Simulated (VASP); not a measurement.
# Zr3Se4 (P-62m) in VASP: single point with PBE

Aim: the single point of Zr3Se4 with PBE.

All numbers are computed with VASP 6.6.1; they aren't measurements. Logs are shortened: lines on timing, memory, paths and dates and some standing lists are left out, and cuts for length are marked.

## Step 1: The cell of the first run

The structure is hexagonal, space group P-62m (No. 189). Conventional cell: a = 6.657 Å, b = 6.657 Å, c = 4.391 Å, α = 90.00°, β = 90.00°, γ = 120.00°. Within 2.6 Å of Zr (site symmetry m2m) lie 3 Se at 2.00 Å. Se (site symmetry m2m) has 2 Zr at 2.00 Å and 1 Se at 2.00 Å within 2.6 Å. Within 2.6 Å of Se (site symmetry -62m) lie 3 Zr at 2.00 Å and 3 Se at 2.00 Å.

## Step 2: Single point, PBE

INCAR

```
ALGO = Normal
EDIFF = 1E-6
ENCUT = 520
GGA = PE
ISIF = 2
ISMEAR = 0
LASPH = T
LCHARG = F
LREAL = F
LWAVE = F
NBANDS = 39
NELM = 60
PREC = Accurate
SIGMA = 0.1
```

KPOINTS

```
k-points
0
Gamma
  3 3 4
```

POSCAR

```
Zr3Se4
1.0
    6.6574321300      0.0000000000      0.0000000000
   -3.3287160700      5.7655053500      0.0000000000
    0.0000000000      0.0000000000      4.3908124000
Zr Se
3 4
Direct
    0.3001283400      0.0000000000      0.0000000000
    0.0000000000      0.3001283400      0.0000000000
    0.6998716600      0.6998716600      0.0000000000
    0.6995113700      0.0000000000      0.0000000000
    0.0000000000      0.6995113700      0.0000000000
    0.3004886300      0.3004886300      0.0000000000
    0.0000000000      0.0000000000      0.0000000000
```

Potentials or basis: VASP PAW PBE potentials, release 64 (Zr_sv, Se).

The run is started by

```
$ cat potpaw_PBE.64/Zr_sv/POTCAR potpaw_PBE.64/Se/POTCAR > POTCAR
$ mpirun -np 1 vasp_std > vasp.out
```

OUTCAR:

```text
EDIFF = 1E-6
   ENCUT = 520
   GGA = PE
   ISIF = 2
   ISMEAR = 0
   LASPH = T
   LREAL = F
   NELM = 60
   PREC = Accurate

 ion  position               nearest neighbor table
   1  0.300  0.000  0.000-   7 2.00   5 2.00   6 2.00   4 2.66   3 3.46   2 3.46
   2  0.000  0.300  0.000-   7 2.00   4 2.00   6 2.00   5 2.66   3 3.46   1 3.46
   3  0.700  0.700  0.000-   7 2.00   5 2.00   4 2.00   6 2.66   1 3.46   2 3.46
   4  0.700  0.000  0.000-   2 2.00   3 2.00   7 2.00   1 2.66
   5  0.000  0.700  0.000-   1 2.00   3 2.00   7 2.00   2 2.66
   6  0.300  0.300  0.000-   2 2.00   1 2.00   7 2.00   3 2.66
   7  0.000  0.000  0.000-   3 2.00   1 2.00   2 2.00   6 2.00   4 2.00   5 2.00

  LATTYP: Found a hexagonal cell.
 ALAT       =     6.6574321300
 C/A-ratio  =     0.6595354356

  Lattice vectors:

 A1 = (   6.6574321300,   0.0000000000,   0.0000000000)
 A2 = (  -3.3287160700,   5.7655053500,   0.0000000000)
 A3 = (   0.0000000000,   0.0000000000,   4.3908124000)

Analysis of symmetry for initial positions (statically):
=====================================================================
 Subroutine PRICEL returns:
 Original cell was already a primitive cell.

 Routine SETGRP: Setting up the symmetry group for a
 hexagonal supercell.

 Subroutine GETGRP returns: Found 12 space group operations
 (whereof 12 operations were pure point group operations)
 out of a pool of 24 trial point group operations.

The static configuration has the point symmetry D_3h.

Analysis of symmetry for dynamics (positions and initial velocities):
=====================================================================
 Subroutine PRICEL returns:
 Original cell was already a primitive cell.

 Routine SETGRP: Setting up the symmetry group for a
 hexagonal supercell.

 Subroutine GETGRP returns: Found 12 space group operations
 (whereof 12 operations were pure point group operations)
 out of a pool of 24 trial point group operations.

The dynamic configuration has the point symmetry D_3h.

 Subroutine INISYM returns: Found 12 space group operations
 (whereof 12 operations are pure point group operations),
 and found     1 'primitive' translations

----------------------------------------------------------------------------------------

                                     Primitive cell

  volume of cell :     168.5346

  direct lattice vectors                    reciprocal lattice vectors
     6.657432130  0.000000000  0.000000000     0.150208065  0.086722667  0.000000000
    -3.328716070  5.765505350  0.000000000     0.000000000  0.173445334  0.000000000
     0.000000000  0.000000000  4.390812400     0.000000000  0.000000000  0.227748286

  length of vectors
     6.657432130  6.657432134  4.390812400     0.173445334  0.173445334  0.227748286

  position of ions in fractional coordinates (direct lattice)
     0.300128340  0.000000000  0.000000000
     0.000000000  0.300128340  0.000000000
     0.699871660  0.699871660  0.000000000
     0.699511370  0.000000000  0.000000000
     0.000000000  0.699511370  0.000000000
     0.300488630  0.300488630  0.000000000
     0.000000000  0.000000000  0.000000000

  ion indices of the primitive-cell ions
   primitive index   ion index
                 1           1
                 2           2
                 3           3
                 4           4
                 5           5
                 6           6
                 7           7

----------------------------------------------------------------------------------------

 KPOINTS: k-points

Automatic generation of k-mesh.
 Grid dimensions read from file:
 generate k-points for:    3    3    4

 Generating k-lattice:

  Cartesian coordinates                     Fractional coordinates (reciprocal lattice)
     0.050069355  0.028907556  0.000000000     0.333333333  0.000000000  0.000000000
     0.000000000  0.057815111  0.000000000     0.000000000  0.333333333  0.000000000
     0.000000000  0.000000000  0.056937072     0.000000000  0.000000000  0.250000000

  Length of vectors
     0.057815111  0.057815111  0.056937072

  Shift w.r.t. Gamma in fractional coordinates (k-lattice)
     0.000000000  0.000000000  0.000000000

 Subroutine IBZKPT returns following result:
 ===========================================

 Found      9 irreducible k-points:

 Following reciprocal coordinates:
            Coordinates               Weight
  0.000000  0.000000  0.000000      1.000000
  0.333333 -0.000000  0.000000      6.000000
  0.333333  0.333333  0.000000      2.000000
  0.000000  0.000000  0.250000      2.000000
  0.333333 -0.000000  0.250000     12.000000
  0.333333  0.333333  0.250000      4.000000
  0.000000  0.000000  0.500000      1.000000
  0.333333 -0.000000  0.500000      6.000000
  0.333333  0.333333  0.500000      2.000000
   k-points           NKPTS =      9   k-points in BZ     NKDIM =      9   number of bands    NBANDS=     39
   number of dos      NEDOS =    301   number of ions     NIONS =      7
   total plane-waves  NPLWV =  90000
   dimension x,y,z NGX =    50 NGY =   50 NGZ =   36
   dimension x,y,z NGXF=   100 NGYF=  100 NGZF=   72
   ions per type =               3   4
   NGX,Y,Z   is equivalent  to a cutoff of  12.49, 12.49, 13.63 a.u.
   NGXF,Y,Z  is equivalent  to a cutoff of  24.97, 24.97, 27.26 a.u.
 SYSTEM =  unknown system
   PREC   = accura    normal or accurate (medium, high low for compatibility)
   ISTART =      0    job   : 0-new  1-cont  2-samecut
   ICHARG =      2    charge: 1-file 2-atom 10-const
   ISPIN  =      1    spin polarized calculation?
   LNONCOLLINEAR =      F non collinear calculations
   LSORBIT =      F    spin-orbit coupling
   LASPH  =      T    aspherical Exc in radial PAW
   ENCUT  =  520.0 eV  38.22 Ry    6.18 a.u.  12.38 12.38  8.16*2*pi/ulx,y,z
   NELM   =     60;   NELMIN=  2; NELMDL= -5     # of ELM steps
   EDIFF  = 0.1E-05   stopping-criterion for ELM
   LREAL  =      F    real-space projection
   EDIFFG = 0.1E-04   stopping-criterion for IOM
   NSW    =      0    number of steps for IOM
   IBRION =     -1    ionic relax: 0-MD 1-quasi-New 2-CG
   NFREE  =      0    steps in history (QN), initial steepest desc. (CG)
   ISIF   =      2    stress and relaxation
   ISYM   =      2    0-nonsym 1-usesym 2-fastsym
   POTIM  = 0.5000    time-step for ionic-motion
   TEBEG  =    0.0;   TEEND  =   0.0 temperature during run
   PSTRESS=    0.0 pullay stress
   NELECT =      60.0000    total number of electrons
   NUPDOWN=      -1.0000    fix difference up-down
   EMIN   =  10.00;   EMAX   =-10.00  energy-range for DOS
   EFERMI =   0.00;   METHOD = LEGACY
   ISMEAR =     0;   SIGMA  =   0.10  broadening in eV -4-tet -1-fermi 0-gaus
   EFERMI_NEDOS =   21; number of points for ismear=-14 and -15
   IALGO  =     38    algorithm
   IMIX   =      4    mixing-type and parameters
     AMIX     =   0.40;   BMIX     =  1.00
     AMIX_MAG =   1.60;   BMIX_MAG =  1.00
  volume/ion in A,a.u.               =      24.08       162.48
  Fermi-wavevector in a.u.,A,eV,Ry     =   1.160278  2.192608 18.316792  1.346246
  Thomas-Fermi vector in A             =   2.296863
   LORBIT       =      0    0 simple, 1 ext, 2 COOP (PROOUT), +10 PAW based schemes
   GGA     = PE    functional components
   LHFCALC =     F    Hartree Fock is set to
   AEXX    =    0.0000 exact exchange contribution
   IVDW    =     0    specifies the selected vdW correction
   LEPSILON=     F    determine dielectric tensor
   LRPA    =     F    only Hartree local field effects (RPA)
 non-spin polarized calculation
 Gauss-broadening in eV      SIGMA  =   0.10
  energy-cutoff  :      520.00
  volume of cell :      168.53
 maximum number of plane-waves:      4576
 NGX is ok and might be reduce to    50
   NGX = 25   NGY = 25   NGZ = 17

 number of electron      60.0000009 magnetization

 Free energy of the ion-electron system (eV)
  ---------------------------------------------------
  ext. energy  EPLUGINS =         0.00000000
  ---------------------------------------------------
  free energy    TOTEN  =         3.26641027 eV

  energy without entropy =        3.31006898  energy(sigma->0) =        3.28823963

 E-fermi :   6.0608     XC(G=0):  -9.2757

 val. band max:        6.0382875206   @ k =   0.3333  -0.0000   0.0000
 cond. band min:       6.0840409380   @ k =   0.0000   0.0000   0.5000
 fundamental gap:      0.0457534174
 Fermi energy:         6.0607550077

 k-point     1 :       0.0000    0.0000    0.0000
  band No.  band energies     occupation
      1     -42.6571      2.00000
      2     -42.5536      2.00000
      3     -42.5536      2.00000
      4     -23.0430      2.00000
      5     -22.4950      2.00000
      6     -22.4950      2.00000
[... 31 lines left out ...]
     38      10.1795      0.00000
     39      10.7079      0.00000

 k-point     2 :       0.3333   -0.0000    0.0000
  band No.  band energies     occupation
      1     -42.6526      2.00000
      2     -42.5570      2.00000
      3     -42.5547      2.00000
      4     -23.0728      2.00000
      5     -22.4822      2.00000
      6     -22.4191      2.00000
[... 31 lines left out ...]
     38       9.8117      0.00000
     39      10.0028      0.00000

 k-point     3 :       0.3333    0.3333    0.0000
  band No.  band energies     occupation
      1     -42.6503      2.00000
      2     -42.5570      2.00000
      3     -42.5570      2.00000
      4     -23.0821      2.00000
      5     -22.4340      2.00000
      6     -22.4340      2.00000
[... 31 lines left out ...]
     38       9.3978      0.00000
     39       9.3978      0.00000

 k-point     4 :       0.0000    0.0000    0.2500
  band No.  band energies     occupation
      1     -42.6568      2.00000
      2     -42.5533      2.00000
      3     -42.5533      2.00000
      4     -23.0412      2.00000
      5     -22.4937      2.00000
      6     -22.4937      2.00000
[... 31 lines left out ...]
     38      10.6147      0.00000
     39      10.6147      0.00000

 k-point     5 :       0.3333   -0.0000    0.2500
  band No.  band energies     occupation
      1     -42.6523      2.00000
      2     -42.5567      2.00000
      3     -42.5544      2.00000
      4     -23.0708      2.00000
      5     -22.4808      2.00000
      6     -22.4179      2.00000
[... 31 lines left out ...]
     38       9.6723      0.00000
     39       9.9310      0.00000

 k-point     6 :       0.3333    0.3333    0.2500
  band No.  band energies     occupation
      1     -42.6500      2.00000
      2     -42.5568      2.00000
      3     -42.5568      2.00000
      4     -23.0802      2.00000
      5     -22.4327      2.00000
      6     -22.4327      2.00000
[... 31 lines left out ...]
     38       9.0883      0.00000
     39       9.0883      0.00000

 k-point     7 :       0.0000    0.0000    0.5000
  band No.  band energies     occupation
      1     -42.6565      2.00000
      2     -42.5530      2.00000
      3     -42.5530      2.00000
      4     -23.0394      2.00000
      5     -22.4923      2.00000
      6     -22.4923      2.00000
[... 31 lines left out ...]
     38       8.9232      0.00000
     39       9.5976      0.00000

 k-point     8 :       0.3333   -0.0000    0.5000
  band No.  band energies     occupation
      1     -42.6520      2.00000
      2     -42.5564      2.00000
      3     -42.5541      2.00000
      4     -23.0689      2.00000
      5     -22.4795      2.00000
      6     -22.4166      2.00000
[... 31 lines left out ...]
     38       8.4664      0.00000
     39      10.0494      0.00000

 k-point     9 :       0.3333    0.3333    0.5000
  band No.  band energies     occupation
      1     -42.6497      2.00000
      2     -42.5565      2.00000
      3     -42.5565      2.00000
      4     -23.0782      2.00000
      5     -22.4314      2.00000
      6     -22.4314      2.00000
[... 31 lines left out ...]
     38       8.7868      0.00000
     39       9.2106      0.00000

------------------------ aborting loop because EDIFF is reached ----------------------------------------

  FORCE on cell =-STRESS in cart. coord.  units (eV):
  Direction    XX          YY          ZZ          XY          YZ          ZX
  --------------------------------------------------------------------------------------
  -------------------------------------------------------------------------------------
  Total      193.8876575    193.8876576     -5.6093506     -0.0000002      0.0000000      0.0000000
  in kB     1843.1969241   1843.1969250    -53.3254042     -0.0000016      0.0000000      0.0000000
  external PRESSURE =    1211.0228150 kB  Pullay stress =       0.0000000 kB

 VOLUME and BASIS-vectors are now :
 -----------------------------------------------------------------------------
  energy-cutoff  :      520.00
  volume of cell :      168.53
      direct lattice vectors                 reciprocal lattice vectors
     6.657432130  0.000000000  0.000000000     0.150208065  0.086722667  0.000000000
    -3.328716070  5.765505350  0.000000000     0.000000000  0.173445334  0.000000000
     0.000000000  0.000000000  4.390812400     0.000000000  0.000000000  0.227748286

 POSITION                                       TOTAL-FORCE (eV/Angst)
 -----------------------------------------------------------------------------------
      1.99808      0.00000      0.00000        33.252555     -0.000000     -0.000000
     -0.99904      1.73039      0.00000       -16.626277     28.797557     -0.000000
      2.32967      4.03511      0.00000       -16.626277    -28.797557      0.000000
      4.65695      0.00000      0.00000       -28.049977     -0.000000      0.000000
     -2.32847      4.03304      0.00000        14.024989    -24.291993      0.000000
      1.00024      1.73247      0.00000        14.024989     24.291993      0.000000
      0.00000      0.00000      0.00000        -0.000000      0.000000      0.000000
 -----------------------------------------------------------------------------------
    total drift:                               -0.000001     -0.000002      0.000000

  FREE ENERGIE OF THE ION-ELECTRON SYSTEM (eV)
  ---------------------------------------------------
  free  energy   TOTEN  =         3.2664102722 eV

  energy  without entropy=        3.3100689832  energy(sigma->0) =        3.28823963
```

Wall time 59 s (1 thread of Intel Xeon Platinum 8375C at 2.90GHz (Ice Lake), shared host); peak memory 0.29 GiB.

What came out:

```yaml
Free_energy: 3.2664 eV
Pressure: 121.1 GPa
Largest_force: 33.253 eV/Å
Band_gap_on_the_k_mesh: zero (band 30 reaches 6.12 eV, above the bottom of band 31 at 5.52 eV)
```

Forces in eV/Å, atoms in the order of the input:
```
Zr   33.253   0.000   0.000
Zr  -16.626  28.798   0.000
Zr  -16.626 -28.798   0.000
Se  -28.050   0.000   0.000
Se   14.025 -24.292   0.000
Se   14.025  24.292   0.000
Se    0.000   0.000   0.000
```

Stress tensor (GPa, compression positive):
```
184.32   0.00   0.00
  0.00 184.32   0.00
  0.00   0.00  -5.33
```

Caveat: the k points lie up to 0.36 Å⁻¹ apart; forces of over 1 eV/Å act on the atoms, so gaps and moduli don't describe the material at rest.
